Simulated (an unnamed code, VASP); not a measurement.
# MgCd3O in VASP and in the unnamed code

Contents of INCAR:

```
SYSTEM = MgCd3O
  PREC = Accurate
  ENCUT = 840
  EDIFF = 1E-7
  ISMEAR = 0
  SIGMA = 0.1
  LREAL = .FALSE.
  LASPH = .TRUE.
  NELM = 120
  ALGO = Normal
  ISIF = 3
  LWAVE = .FALSE.
  LCHARG = .FALSE.
  GGA = PE
  IBRION = 2
  NSW = 90
  EDIFFG = -0.04
  GGA_COMPAT = .FALSE.
  NELMIN = 4
```

KPOINTS

```
regular mesh
0
G
  4 4 4
  0 0 0
```

Contents of POSCAR:

```
MgCd3O
1.0
    4.6321863100      0.0000000000      0.0000000000
    0.0000000000      4.6321863100      0.0000000000
    0.0000000000      0.0000000000      4.6321863100
Mg Cd O
1 3 1
Direct
    0.5000000000      0.5000000000      0.5000000000
    0.5000000000      0.0000000000      0.5000000000
    0.5000000000      0.5000000000      0.0000000000
    0.0000000000      0.5000000000      0.5000000000
    0.0000000000      0.0000000000      0.0000000000
```

Input for the unnamed code:

```yaml
crystal:
  lattice:
    - [4.63218631, 0.0, 0.0]
    - [0.0, 4.63218631, 0.0]
    - [0.0, 0.0, 4.63218631]
  atoms:
    - { symbol: Mg, position: [0.5, 0.5, 0.5] }
    - { symbol: Cd, position: [0.5, 0.0, 0.5] }
    - { symbol: Cd, position: [0.5, 0.5, 0.0] }
    - { symbol: Cd, position: [0.0, 0.5, 0.5] }
    - { symbol: O, position: [0.0, 0.0, 0.0] }
basis:
  ecutwfc: 420
kpoints:
  mp_grid: { grid: [4, 4, 4] }
hamiltonian:
  xc: pbe
scf:
  occupations: { method: gaussian, width: 0.1 }
  lower_state_search: "off"
output:
  forces: true
  stress: true
  eigenvalues: true
relax:
  adjacent_minimum: "off"
  f_tol: 0.04
  max_steps: 70
  cell: { stress_tol: 0.4 }
```

Change from the starting cell: species swapped into the CsHgBr3 type (Pm-3m, No. 221).

Alike in both runs: task relaxation of cell and atoms; functional PBE; k mesh 4 × 4 × 4; occupations gaussian, width 0.1 eV; no spin polarisation.

```csv
,VASP,unnamed code
version,VASP 6.6.1,unnamed code
potentials or method,"VASP PAW PBE potentials, release 64 (Mg_sv, Cd_sv_GW, O)","scalar-relativistic, plane waves, PAW"
plane-wave cutoff (eV),840,420
valence electrons in the cell,76,76
```

|  | VASP | unnamed code | unnamed code less VASP |
| --- | --- | --- | --- |
| gap on the k mesh at the Fermi level, each at its own relaxed structure (eV) | none | none | - |
| relaxed volume (Å³/atom) | 30.80 | 31.07 | +0.271 |
| relaxed length of the cell vector where the two differ most in proportion (Å) | 5.360 | 5.376 | +0.0157 |

A gap of «none» marks a metal or a gap that the smearing closes.

Noted on VASP's run: the volume moved by over 15 %.

Run times:

- unnamed code: 58 s of wall time on 1 thread of an Intel Xeon at 2.5 GHz (Skylake/Cascade Lake), started by `dft run input.yaml --threads 1 --pin off --max-ram 2560MiB --backend cpu --events-out ev --progress --plain --runs-dir out`.

Each run was timed once on a host shared with other jobs, which can slow it. The unnamed code's time covers its whole relaxation, of 8 steps. The unnamed code was a development build.
